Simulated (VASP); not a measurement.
Input of a VASP 6.6.1 run:

The input POSCAR:

```
NbH2
1.0
    0.0000000000      2.2815000000      2.2815000000
    2.2815000000      0.0000000000      2.2815000000
    2.2815000000      2.2815000000      0.0000000000
Nb H
1 2
Direct
    0.0375000000     -0.0125000000     -0.0125000000
    0.2125000000      0.2625000000      0.2625000000
    0.7500000000      0.7500000000      0.7500000000
```

The input INCAR.step1:

```
SYSTEM = NbH2
PREC = Accurate ; ENCUT = 440
ISMEAR = -1 ; SIGMA = 0.05
LREAL = .FALSE. ; LASPH = .TRUE.
NELM = 120 ; NBANDS = 14
GGA = PE ; ALGO = Normal
EDIFF = 1E-5 ; LWAVE = .TRUE.
LCHARG = .FALSE. ; GGA_COMPAT = .FALSE.
```

INCAR.step2

```
SYSTEM = NbH2
PREC = Accurate ; ENCUT = 440
EDIFF = 1E-8 ; ISMEAR = -1
SIGMA = 0.05 ; LREAL = .FALSE.
LASPH = .TRUE. ; NELM = 120
ALGO = Normal ; ISIF = 2
LWAVE = .FALSE. ; LCHARG = .FALSE.
METAGGA = R2SCAN ; LMIXTAU = .TRUE.
LEFG = .TRUE. ; NBANDS = 14
ISTART = 1 ; GGA_COMPAT = .FALSE.
```

Contents of KPOINTS:

```
regular mesh
0
G
  11 11 11
  0 0 0
```

Potentials or basis: VASP PAW PBE potentials, release 64 (Nb_sv, H).

Launch:

```sh
$ cat potpaw_PBE.64/Nb_sv/POTCAR potpaw_PBE.64/H/POTCAR > POTCAR
$ cp INCAR.step1 INCAR
$ mpirun -np 1 vasp_std > vasp.out
$ cp INCAR.step2 INCAR
$ mpirun -np 1 vasp_std > vasp.out
```

Problem. What does it give for the pressure?

Solution. -1.3 GPa.

Problem. Estimate the band gap on the k mesh.

Solution. Zero (an odd number of electrons rules out a gap without spin polarisation).

Problem. Estimate the largest force.

Solution. 1.031 eV/Å.

Forces on the atoms (eV/Å):
```
Nb   0.596 -0.596 -0.596
H   -0.344  0.344  0.344
H   -0.252  0.252  0.252
```

Caveat: the cell differs from its parent crystal (shortest bond scaled by 1.1); without QUAD_EFG the Cq values of the log hold for a quadrupole moment of 1 mb, not for the nuclei; the PAW data sets were made with another functional, which shifts forces and pressure a little.

Timing: the VASP run behind this (3 atoms in its input) needed 70 s of wall time on one MPI rank of Intel Xeon 6975P-C (Granite Rapids). The host was shared with other jobs, which can slow a run.
